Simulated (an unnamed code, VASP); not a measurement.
## Ta4O: VASP beside the unnamed code

```
Ta O
1.0
     3.25471    0.00000    0.00000
     0.00000    3.25471    0.00000
     0.00000    0.00000    7.39539
Ta O
4 1
Direct
  0.00000 0.00000 0.50000
  0.50000 0.50000 0.78291
  0.50000 0.50000 0.21709
  0.00000 0.00000 0.00000
  0.50000 0.50000 0.50000
```

Alike in both runs: functional PBE; k mesh 12 × 12 × 6; occupations gaussian, width 0.1 eV; no spin polarisation.

The unnamed code relaxed the structure, and its values are those at the end. VASP's run is a single point on that final structure, the one shown.

```csv
,VASP,unnamed code
version,VASP 6.6.1,unnamed code
potentials or method,"VASP PAW PBE potentials, release 64 (Ta_pv, O)","scalar-relativistic, plane waves, PAW"
plane-wave cutoff (eV),520,420
valence electrons in the cell,50,58
```

```tsv
	VASP	unnamed code	unnamed code less VASP
gap on the k mesh at the Fermi level (eV)	none	none	-
pressure (GPa)	0.2	0.0	-0.25
rms of the force components (eV/Å)	0.013	0.000	-0.0128
```

A gap of «none» marks a metal or a gap that the smearing closes. The functional is the same, so the differences come from potentials, cutoffs and numerics. VASP's potentials hold 50 valence electrons a cell and the unnamed code's 58, so a difference there can come from the potentials and not from the codes.

Neither program's run includes spin-orbit coupling.

How long it took:

- unnamed code: 50 s of wall time on 2 threads of an Arm Neoverse V1, started by `dft run input.yaml --threads 2 --pin off --max-ram 5120MiB --backend cpu --events-out ev --progress --plain --runs-dir out`.

Each time is that of a single run on a host shared with other jobs, which can slow it. The unnamed code's time covers its whole relaxation, of 6 steps. The unnamed code was a development build.
